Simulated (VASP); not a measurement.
The system is MnCuO2.

```xyz
4
Lattice="2.7650 -1.4420 0.0000 2.7650 1.4420 0.0000 -1.4867 0.0000 5.7076" Properties=species:S:1:pos:R:3 pbc="T T T"
Mn    0.0000    0.0000    0.0000
Cu    2.0216    0.0000    2.8538
O     2.0879    0.0000    0.8162
O     1.9554    0.0000    4.8914
```

Base run:

* Program: VASP 6.6.1
* Functional: LDA
* Potentials or basis: VASP PAW LDA potentials, release 64 (Mn_pv, Cu, O)
* Cutoff: 520 eV
* k mesh: 7 × 7 × 4
* Occupations: gaussian, width 0.05 eV
* Spin: collinear spin, ferromagnetic start
* Starting moments: [5.0, 1.0, 0.0, 0.0] μB
* Hubbard terms: Mn d U = 4.0 eV, J = 0.9 eV, Cu d U = 4.0 eV, J = 0.9 eV

Its results: pressure 12.6 GPa; site moments Mn +3.60; Cu +0.04; O +0.07 μB; largest force 6.495 eV/Å.

Question: The run is repeated on the same cell with these changes: moments at the start from [5.0, 1.0, 0.0, 0.0] to [3.66, 0.74, 0.55, 0.55]; fixed moment from none to 6.6 μB. What comes out?

Answer: Pressure 30.6 GPa; site moments Mn +4.00; Cu +0.91; O +0.47 μB; largest force 5.675 eV/Å.

Caveats: forces of over 1 eV/Å act on the atoms, so gaps and moduli don't describe the material at rest; the stress differs along the axes, from -1 to 25 GPa (at least some runs); the moment is held away from its start (at least some runs); the stress differs along the axes, from 16 to 58 GPa (at least some runs); the total moment is fixed, so each spin has its own Fermi level and the state may be an excited one (at least some runs).

Timing: of two timed runs behind this (LDA+U single point; inputs of 4 atoms), the shorter took 2.3 min of wall time and the longer 3.1 min, on one MPI rank of Intel Xeon Platinum 8259CL (Skylake/Cascade Lake). Launch command: `mpirun -np 1 vasp_std > vasp.out`. The hosts were shared with other jobs, which can slow a run.
